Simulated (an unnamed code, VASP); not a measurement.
One calculation of ScGa3, two programs

```
Sc Ga
1.0
     4.04855    0.00000    0.00000
     0.00000    4.04855    0.00000
     0.00000    0.00000    4.04855
Sc Ga
1 3
Cartesian
  0.0000 0.0000 0.0000
  0.0000 2.0243 2.0243
  2.0243 0.0000 2.0243
  2.0243 2.0243 0.0000
```

Alike in both runs: functional PBEsol; k mesh 10 × 10 × 10; occupations gaussian, width 0.1 eV; no spin polarisation.

The unnamed code relaxed the structure, and its values are those at the end. VASP's run is a single point on that final structure, the one shown.

```csv
,VASP,unnamed code
version,VASP 6.6.1,unnamed code
potentials or method,"VASP PAW PBE potentials, release 64 (Sc_sv, Ga_d)","scalar-relativistic, plane waves, PAW"
plane-wave cutoff (eV),500,600
valence electrons in the cell,50,50
```

VASP gave:

| Item | Value |
| --- | --- |
| gap on the k mesh at the Fermi level (eV) | none |
| pressure (GPa) | 0.2 |

Question: What did the unnamed code give for the same quantities?

Answer: gap on the k mesh at the Fermi level (eV): none; pressure (GPa): 0.0.

VASP's potentials were made for PBE, not for PBEsol. A gap of «none» marks a metal or a gap that the smearing closes.

How long it took:

- unnamed code: 65 s of wall time on 1 thread of an Arm Neoverse V1, started by `dft run input.yaml --threads 1 --pin off --max-ram 3072MiB --backend cpu --events-out ev --progress --plain --runs-dir out`.

Each time is that of a single run on a host shared with other jobs, which can slow it. The unnamed code's time covers its whole relaxation, of 5 steps. The unnamed code was a development build.
